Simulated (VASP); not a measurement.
A run of VASP 6.6.1:

The input POSCAR:

```
CdS
1.0
   -0.0241015617      2.9392148400      2.9392148400
    2.9392148400     -0.0241015617      2.9392148400
    2.9151132783      2.9151132783      0.0000000000
Cd S
1 1
Direct
   -0.0018162356     -0.0018162356      0.0018162356
    0.2518162356      0.2518162356      0.2481837644
```

The input INCAR.step1:

```
SYSTEM = CdS
PREC     = Accurate       ! precision mode
ENCUT    = 520            ! plane-wave cutoff, eV
EDIFF    = 1E-5           ! SCF threshold, eV
ISMEAR   = 0              ! smearing method
SIGMA    = 0.01           ! smearing width, eV
LREAL    = .FALSE.        ! projectors in reciprocal space
LASPH    = .TRUE.         ! aspherical terms in the spheres
NELM     = 100            ! most SCF steps
ALGO     = Normal         ! electronic algorithm
ISIF     = 2              ! what is computed and relaxed
LWAVE    = .TRUE.         ! write WAVECAR
LCHARG   = .FALSE.        ! write CHGCAR
GGA      = PE             ! functional
NBANDS   = 16             ! bands
KPAR     = 2
```

The input INCAR.step2:

```
SYSTEM = CdS
PREC     = Accurate       ! precision mode
ENCUT    = 520            ! plane-wave cutoff, eV
EDIFF    = 1E-7           ! SCF threshold, eV
ISMEAR   = 0              ! smearing method
SIGMA    = 0.01           ! smearing width, eV
LREAL    = .FALSE.        ! projectors in reciprocal space
LASPH    = .TRUE.         ! aspherical terms in the spheres
NELM     = 100            ! most SCF steps
ALGO     = Normal         ! electronic algorithm
ISIF     = 2              ! what is computed and relaxed
LWAVE    = .FALSE.        ! write WAVECAR
LCHARG   = .FALSE.        ! write CHGCAR
GGA      = PE             ! functional
LHFCALC  = .TRUE.         ! exact exchange
HFSCREEN = 0.2079         ! screening, 1/A
PRECFOCK = Normal       
ISTART   = 1            
NBANDS   = 16             ! bands
KPAR     = 2
```

File KPOINTS:

```
regular mesh
0
G
  6 6 6
  0 0 0
```

Potentials or basis: VASP PAW PBE potentials, release 64 (Cd, S).

The run is started by

```bash
$ cat potpaw_PBE.64/Cd/POTCAR potpaw_PBE.64/S/POTCAR > POTCAR
$ cp INCAR.step1 INCAR
$ mpirun -np 2 vasp_std > vasp.out
$ cp INCAR.step2 INCAR
$ mpirun -np 2 vasp_std > vasp.out
```

Hardware: 2 MPI ranks on AMD EPYC 7R32 (Zen 2), with other jobs on the host.

**Question.** How long does it take, and how much memory?

**Answer.** Run time: 71 min on 2 MPI ranks on AMD EPYC 7R32 (Zen 2), on a shared host, peak memory 0.3 GiB a rank. Counts: k points 46.
